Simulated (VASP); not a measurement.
Input of a VASP 6.6.1 run:

File INCAR:

```
SYSTEM = InSe2
ALGO = Normal
EDIFF = 1E-6
ENCUT = 520
GGA = PS
ISIF = 2
ISMEAR = 0
LASPH = .True.
LCHARG = .False.
LREAL = .False.
LWAVE = .False.
NBANDS = 34
NELM = 60
PREC = Accurate
SIGMA = 0.1
```

The input KPOINTS:

```
k-points
0
Gamma
  4 4 2
  0 0 0
```

POSCAR

```
InSe2
1.0
    3.9270757533     -0.0518420432      0.0414956638
   -0.0518420432      3.8601552368      0.0138576913
    0.1025565645      0.0342492945      9.6935395270
In Se
2 4
Direct
    0.0207369997      0.5039957392      0.7064070105
    0.5041949102      0.0298992359      0.2829245330
   -0.0061395236      0.5209272203      0.3768776956
    0.4822992083      0.0548078754      0.6293459235
   -0.0215138425     -0.0364804405      0.0043115832
    0.4989402611      0.4646776662     -0.0147760375
```

Potentials or basis: VASP PAW PBE potentials, release 64 (In_d, Se).

Command:

```console
$ cat potpaw_PBE.64/In_d/POTCAR potpaw_PBE.64/Se/POTCAR > POTCAR
$ mpirun -np 1 vasp_std > vasp.out
```

Question: Estimate the largest force.

Answer: 0.582 eV/Å.

Question: Predict the pressure.

Answer: -2.7 GPa.

Question: Predict the band gap on the k mesh.

Answer: Zero (bands 25 and 26 overlap by 1.57 eV).

Forces in eV/Å, atoms in the order of the input:
```
In  -0.270  0.422 -0.175
In  -0.028  0.013  0.391
Se   0.098  0.103 -0.552
Se   0.289 -0.485  0.143
Se   0.274  0.014 -0.152
Se  -0.362 -0.068  0.345
```

Caveat: the k points lie up to 0.41 Å⁻¹ apart, too coarse for converged energies and pressures of a metal; the PAW data sets were made with another functional, which shifts forces and pressure a little; spin-orbit coupling is left out, which moves the levels of the heavy elements.

Timing: the PBEsol single point behind this (6 atoms in its input) took 88 s (wall time) on one MPI rank of Intel Xeon 8481C. The host was shared, so the time is rough.
